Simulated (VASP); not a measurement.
# Ta6AsN8 (a cell with a defect) in VASP: single point with PBE

Aim: the single point of Ta6AsN8 (a cell with a defect) with PBE.

Program: VASP 6.6.1. These are calculated values, not measurements. Logs are shortened: lines on timing, memory, paths and dates and some standing lists are left out, and cuts for length are marked.

## Step 1: The cell of the first run

The cell holds a defect, 15 atoms: a = 6.245 Å, b = 6.245 Å, c = 6.245 Å, α = 60.00°, β = 60.00°, γ = 60.00°.

## Step 2: Single point, PBE

Input file INCAR:

```
  ALGO = Normal
  EDIFF = 1E-6
  ENCUT = 520
  GGA = PE
  GGA_COMPAT = F
  ISIF = 2
  ISMEAR = 1
  LASPH = T
  LCHARG = F
  LREAL = F
  LWAVE = F
  NBANDS = 68
  NELM = 120
  PREC = Accurate
  SIGMA = 0.1
```

Input file KPOINTS:

```
k-points
0
Gamma
  4 4 4
```

Input file POSCAR:

```
Ta6AsN8
1.0
    0.0000000000      4.4157308800      4.4157308800
    4.4157308800      0.0000000000      4.4157308800
    4.4157308800      4.4157308800      0.0000000000
As N Ta
1 8 6
Direct
    0.2481886985      0.2499392581      0.6345976637
   -0.0077187675     -0.0078449074      0.0215506793
   -0.0024703725     -0.0026005887      0.4897321777
   -0.0003843078      0.4993413457     -0.0103158461
   -0.0185088272      0.5175686794      0.4851133500
    0.4980189146      0.0009519375     -0.0104853537
    0.5165202686     -0.0174366378      0.4853720841
    0.5013123671      0.5011801127     -0.0140163660
    0.5061347851      0.5060333296      0.5074050165
    0.2744302207      0.7598560898      0.2276284555
    0.2248098960      0.7391016547      0.7628374762
    0.7596153595      0.2742363683      0.2279251221
    0.7388554893      0.2246291785      0.7629586339
    0.7484904741      0.7501133085      0.2286186653
    0.7487121815      0.7500514841      0.7444551286
```

Potentials or basis: VASP PAW PBE potentials, release 64 (As, N, Ta_pv).

On the command line:

```console
> cat potpaw_PBE.64/As/POTCAR potpaw_PBE.64/N/POTCAR potpaw_PBE.64/Ta_pv/POTCAR > POTCAR
> mpirun -np 1 vasp_std > vasp.out
```

OUTCAR:

```text
EDIFF = 1E-6
   ENCUT = 520
   GGA = PE
   ISIF = 2
   ISMEAR = 1
   LASPH = T
   LREAL = F
   NELM = 120
   PREC = Accurate

 ion  position               nearest neighbor table
   1  0.248  0.250  0.635-   5 1.91   7 1.91  13 2.93  11 2.94  10 2.94  12 2.94  15 3.20  15 3.20

   2  0.992  0.992  0.022-  14 2.16  10 2.17  12 2.17  11 2.26  13 2.27
   3  0.998  0.997  0.490-  15 2.19  10 2.21  12 2.21  11 2.21  13 2.22
   4  1.000  0.499  0.990-  11 2.05  12 2.05  14 2.16  15 2.19
   5  0.981  0.518  0.485-   1 1.91  14 2.16  15 2.17  10 2.37  13 2.37
   6  0.498  0.001  0.990-  13 2.05  10 2.05  14 2.16  15 2.19
   7  0.517  0.983  0.485-   1 1.91  14 2.16  15 2.17  12 2.37  11 2.37
   8  0.501  0.501  0.986-  15 2.19  13 2.21  11 2.21  12 2.21  10 2.21
   9  0.506  0.506  0.507-  14 2.16  13 2.17  11 2.17  12 2.26  10 2.26
  10  0.274  0.760  0.228-   6 2.05   2 2.17   3 2.21   8 2.21   9 2.26   5 2.37  14 2.93   1 2.94
                            15 2.99  12 3.03  11 3.14  11 3.14  12 3.21  15 3.26  14 3.31
  11  0.225  0.739  0.763-   4 2.05   9 2.17   8 2.21   3 2.21   2 2.26   7 2.37   1 2.94  14 2.94
                            15 3.00  13 3.03  10 3.14  10 3.14  13 3.21  15 3.25  14 3.30
  12  0.760  0.274  0.228-   4 2.05   2 2.17   8 2.21   3 2.21   9 2.26   7 2.37  14 2.94   1 2.94
                            15 3.00  10 3.03  13 3.14  13 3.14  10 3.21  15 3.25  14 3.31
  13  0.739  0.225  0.763-   6 2.05   9 2.17   8 2.21   3 2.22   2 2.27   5 2.37   1 2.93  14 2.94
                            15 2.99  11 3.03  12 3.14  12 3.14  11 3.21  15 3.26  14 3.31
  14  0.748  0.750  0.229-   2 2.16   9 2.16   6 2.16   7 2.16   4 2.16   5 2.16  10 2.93  13 2.94
                            12 2.94  11 2.94  15 3.02  15 3.22  11 3.30  12 3.31  13 3.31  10 3.31
  15  0.749  0.750  0.744-   7 2.17   5 2.17   6 2.19   4 2.19   3 2.19   8 2.19  10 2.99  13 2.99
                            12 3.00  11 3.00  14 3.02   1 3.20   1 3.20  14 3.22  11 3.25  12 3.25

  LATTYP: Found a face centered cubic cell.
 ALAT       =     8.8314617600

  Lattice vectors:

 A1 = (   0.0000000000,   4.4157308800,   4.4157308800)
 A2 = (   4.4157308800,   0.0000000000,   4.4157308800)
 A3 = (   4.4157308800,   4.4157308800,   0.0000000000)

Analysis of symmetry for initial positions (statically):
=====================================================================
 Subroutine PRICEL returns:
 Original cell was already a primitive cell.

 Routine SETGRP: Setting up the symmetry group for a
 face centered cubic supercell.

 Subroutine GETGRP returns: Found  1 space group operations
 (whereof  1 operations were pure point group operations)
 out of a pool of 48 trial point group operations.

The static configuration has the point symmetry C_1 .

Analysis of symmetry for dynamics (positions and initial velocities):
=====================================================================
 Subroutine PRICEL returns:
 Original cell was already a primitive cell.

 Routine SETGRP: Setting up the symmetry group for a
 face centered cubic supercell.

 Subroutine GETGRP returns: Found  1 space group operations
 (whereof  1 operations were pure point group operations)
 out of a pool of 48 trial point group operations.

The dynamic configuration has the point symmetry C_1 .

 Subroutine INISYM returns: Found  1 space group operations
 (whereof  1 operations are pure point group operations),
 and found     1 'primitive' translations

----------------------------------------------------------------------------------------

                                     Primitive cell

  volume of cell :     172.2018

  direct lattice vectors                    reciprocal lattice vectors
     0.000000000  4.415730880  4.415730880    -0.113231538  0.113231538  0.113231538
     4.415730880  0.000000000  4.415730880     0.113231538 -0.113231538  0.113231538
     4.415730880  4.415730880  0.000000000     0.113231538  0.113231538 -0.113231538

  length of vectors
     6.244786498  6.244786498  6.244786498     0.196122777  0.196122777  0.196122777

  position of ions in fractional coordinates (direct lattice)
     0.248188699  0.249939258  0.634597664
     0.992281232  0.992155093  0.021550679
     0.997529628  0.997399411  0.489732178
     0.999615692  0.499341346  0.989684154
     0.981491173  0.517568679  0.485113350
     0.498018915  0.000951937  0.989514646
     0.516520269  0.982563362  0.485372084
     0.501312367  0.501180113  0.985983634
     0.506134785  0.506033330  0.507405017
     0.274430221  0.759856090  0.227628456
     0.224809896  0.739101655  0.762837476
     0.759615360  0.274236368  0.227925122
     0.738855489  0.224629179  0.762958634
     0.748490474  0.750113308  0.228618665
     0.748712181  0.750051484  0.744455129

  ion indices of the primitive-cell ions
   primitive index   ion index
                 1           1
                 2           2
                 3           3
                 4           4
                 5           5
                 6           6
                 7           7
                 8           8
                 9           9
                10          10
                11          11
                12          12
                13          13
                14          14
                15          15

----------------------------------------------------------------------------------------

 KPOINTS: k-points

Automatic generation of k-mesh.
 Grid dimensions read from file:
 generate k-points for:    4    4    4

 Generating k-lattice:

  Cartesian coordinates                     Fractional coordinates (reciprocal lattice)
    -0.028307885  0.028307885  0.028307885     0.250000000  0.000000000  0.000000000
     0.028307885 -0.028307885  0.028307885     0.000000000  0.250000000  0.000000000
     0.028307885  0.028307885 -0.028307885     0.000000000  0.000000000  0.250000000

  Length of vectors
     0.049030694  0.049030694  0.049030694

  Shift w.r.t. Gamma in fractional coordinates (k-lattice)
     0.000000000  0.000000000  0.000000000

 Subroutine IBZKPT returns following result:
 ===========================================

 Found     36 irreducible k-points:

 Following reciprocal coordinates:
            Coordinates               Weight
  0.000000  0.000000  0.000000      1.000000
  0.250000  0.000000  0.000000      2.000000
  0.000000  0.250000  0.000000      2.000000
  0.000000  0.000000  0.250000      2.000000
  0.250000  0.250000  0.250000      2.000000
  0.500000  0.000000  0.000000      1.000000
[... 16 lines left out ...]
  0.250000  0.500000  0.500000      2.000000
  0.500000  0.000000  0.250000      2.000000
 [... further k-points ...]
   k-points           NKPTS =     36   k-points in BZ     NKDIM =     36   number of bands    NBANDS=     68
   number of dos      NEDOS =    301   number of ions     NIONS =     15
   total plane-waves  NPLWV = 110592
   dimension x,y,z NGX =    48 NGY =   48 NGZ =   48
   dimension x,y,z NGXF=    96 NGYF=   96 NGZF=   96
   ions per type =               1   8   6
   NGX,Y,Z   is equivalent  to a cutoff of  12.78, 12.78, 12.78 a.u.
   NGXF,Y,Z  is equivalent  to a cutoff of  25.56, 25.56, 25.56 a.u.
 SYSTEM =  unknown system
   PREC   = accura    normal or accurate (medium, high low for compatibility)
   ISTART =      0    job   : 0-new  1-cont  2-samecut
   ICHARG =      2    charge: 1-file 2-atom 10-const
   ISPIN  =      1    spin polarized calculation?
   LNONCOLLINEAR =      F non collinear calculations
   LSORBIT =      F    spin-orbit coupling
   LASPH  =      T    aspherical Exc in radial PAW
   ENCUT  =  520.0 eV  38.22 Ry    6.18 a.u.  11.61 11.61 11.61*2*pi/ulx,y,z
   NELM   =    120;   NELMIN=  2; NELMDL= -5     # of ELM steps
   EDIFF  = 0.1E-05   stopping-criterion for ELM
   LREAL  =      F    real-space projection
   EDIFFG = 0.1E-04   stopping-criterion for IOM
   NSW    =      0    number of steps for IOM
   IBRION =     -1    ionic relax: 0-MD 1-quasi-New 2-CG
   NFREE  =      0    steps in history (QN), initial steepest desc. (CG)
   ISIF   =      2    stress and relaxation
   ISYM   =      2    0-nonsym 1-usesym 2-fastsym
   POTIM  = 0.5000    time-step for ionic-motion
   TEBEG  =    0.0;   TEEND  =   0.0 temperature during run
   PSTRESS=    0.0 pullay stress
   NELECT =     111.0000    total number of electrons
   NUPDOWN=      -1.0000    fix difference up-down
   EMIN   =  10.00;   EMAX   =-10.00  energy-range for DOS
   EFERMI =   0.00;   METHOD = LEGACY
   ISMEAR =     1;   SIGMA  =   0.10  broadening in eV -4-tet -1-fermi 0-gaus
   EFERMI_NEDOS =   21; number of points for ismear=-14 and -15
   IALGO  =     38    algorithm
   IMIX   =      4    mixing-type and parameters
     AMIX     =   0.40;   BMIX     =  1.00
     AMIX_MAG =   1.60;   BMIX_MAG =  1.00
  volume/ion in A,a.u.               =      11.48        77.47
  Fermi-wavevector in a.u.,A,eV,Ry     =   1.414175  2.672404 27.210177  1.999892
  Thomas-Fermi vector in A             =   2.535745
   LORBIT       =      0    0 simple, 1 ext, 2 COOP (PROOUT), +10 PAW based schemes
   GGA     = PE    functional components
   LHFCALC =     F    Hartree Fock is set to
   AEXX    =    0.0000 exact exchange contribution
   IVDW    =     0    specifies the selected vdW correction
   LEPSILON=     F    determine dielectric tensor
   LRPA    =     F    only Hartree local field effects (RPA)
 non-spin polarized calculation
 Methfessel and Paxton  Order N= 1 SIGMA  =   0.10
  energy-cutoff  :      520.00
  volume of cell :      172.20
 maximum number of plane-waves:      4656
 NGX is ok and might be reduce to    48
   NGX = 23   NGY = 23   NGZ = 23

 number of electron     111.0000004 magnetization

 Free energy of the ion-electron system (eV)
  ---------------------------------------------------
  ext. energy  EPLUGINS =         0.00000000
  ---------------------------------------------------
  free energy    TOTEN  =      -152.28987020 eV

  energy without entropy =     -152.29053072  energy(sigma->0) =     -152.29009038

 E-fermi :   7.6607     XC(G=0): -12.4989

 val. band max:        7.6592888666   @ k =   0.5000   0.2500  -0.2500
 cond. band min:       7.6609855516   @ k =  -0.2500   0.5000   0.2500
 fundamental gap:      0.0016966850
 Fermi energy:         7.6607066374

 k-point     1 :       0.0000    0.0000    0.0000
  band No.  band energies     occupation
      1     -28.5415      2.00000
      2     -28.5289      2.00000
      3     -28.4123      2.00000
      4     -28.3333      2.00000
      5     -28.2646      2.00000
      6     -28.1590      2.00000
[... 59 lines left out ...]
     66      10.5235      0.00000
     67      10.6081      0.00000

 k-point     2 :       0.2500    0.0000    0.0000
  band No.  band energies     occupation
      1     -28.4894      2.00000
      2     -28.4674      2.00000
      3     -28.3813      2.00000
      4     -28.3116      2.00000
      5     -28.2625      2.00000
      6     -28.1373      2.00000
[... 1529 lines left out ...]
     66      10.2337      0.00000
     67      10.4043      0.00000

 k-point    24 :       0.5000    0.0000    0.2500
  band No.  band energies     occupation
      1     -28.3991      2.00000
      2     -28.3720      2.00000
      3     -28.2974      2.00000
      4     -28.2667      2.00000
      5     -28.2273      2.00000
      6     -28.1729      2.00000
[... 59 lines left out ...]
     66      10.3392      0.00000
     67      10.5850      0.00000

 [... further k-points ...]

 [bands above 67 left out]

------------------------ aborting loop because EDIFF is reached ----------------------------------------

  FORCE on cell =-STRESS in cart. coord.  units (eV):
  Direction    XX          YY          ZZ          XY          YZ          ZX
  --------------------------------------------------------------------------------------
  -------------------------------------------------------------------------------------
  Total        0.1491587      0.1565120      2.7525674      1.6549972     -0.0107532     -0.0085622
  in kB        1.3877822      1.4561978     25.6100696     15.3982032     -0.1000481     -0.0796631
  external PRESSURE =       9.4846832 kB  Pullay stress =       0.0000000 kB

 VOLUME and BASIS-vectors are now :
 -----------------------------------------------------------------------------
  energy-cutoff  :      520.00
  volume of cell :      172.20
      direct lattice vectors                 reciprocal lattice vectors
     0.000000000  4.415730880  4.415730880    -0.113231538  0.113231538  0.113231538
     4.415730880  0.000000000  4.415730880     0.113231538 -0.113231538  0.113231538
     4.415730880  4.415730880  0.000000000     0.113231538  0.113231538 -0.113231538

 POSITION                                       TOTAL-FORCE (eV/Angst)
 -----------------------------------------------------------------------------------
      3.90588      3.89815      2.19960         0.201255      0.202174      0.003493
      4.47625      4.47681      8.76274        -0.010021     -0.015425      0.041508
      6.56677      6.56735      8.80907         0.000434     -0.003223      0.030726
      6.57514      8.78421      6.61899        -0.046124      0.009979     -0.002812
      4.42757      6.47613      6.61944        -0.050024     -0.034319     -0.001907
      4.37363      6.56855      2.20332         0.008820     -0.039193     -0.004064
      6.48201      4.42409      6.61955        -0.038859     -0.050705     -0.002644
      6.56691      6.56750      4.42674         0.000865     -0.003111     -0.028286
      4.47507      4.47552      4.46946        -0.010962     -0.015082     -0.035001
      4.36047      2.21696      4.56713        -0.010964     -0.002670     -0.003827
      6.63216      4.36118      4.25637         0.006735     -0.015357      0.003683
      2.21741      4.36071      4.56521         0.001724     -0.012402     -0.007061
      4.36092      6.63161      4.25449        -0.013691      0.003271      0.000994
      4.32182      4.31465      6.61743        -0.018603     -0.007731      0.005153
      6.59934      6.59343      6.61814        -0.020584     -0.016204      0.000045
 -----------------------------------------------------------------------------------
    total drift:                               -0.000335     -0.000125      0.000024

  FREE ENERGIE OF THE ION-ELECTRON SYSTEM (eV)
  ---------------------------------------------------
  free  energy   TOTEN  =      -152.2898702048 eV

  energy  without entropy=     -152.2905307242  energy(sigma->0) =     -152.29009038
```

Wall time 12 min (1 thread of Oxide Virtual Turin-like, shared host); peak memory 0.49 GiB.

Results:

| Quantity | Value |
| --- | --- |
| Free energy | -152.2899 eV |
| Pressure | 0.9 GPa |
| Largest force | 0.285 eV/Å |
| Band gap on the k mesh | zero (an odd number of electrons rules out a gap without spin polarisation) |

Forces in eV/Å, atoms in the order of the input:
```
As   0.201  0.202  0.003
N   -0.010 -0.015  0.042
N    0.000 -0.003  0.031
N   -0.046  0.010 -0.003
N   -0.050 -0.034 -0.002
N    0.009 -0.039 -0.004
N   -0.039 -0.051 -0.003
N    0.001 -0.003 -0.028
N   -0.011 -0.015 -0.035
Ta  -0.011 -0.003 -0.004
Ta   0.007 -0.015  0.004
Ta   0.002 -0.012 -0.007
Ta  -0.014  0.003  0.001
Ta  -0.019 -0.008  0.005
Ta  -0.021 -0.016  0.000
```

Caveat: spin-orbit coupling is left out, which moves the levels of the heavy elements; an odd number of electrons without spin polarisation forces a metal; a magnetic or distorted state may lie lower.
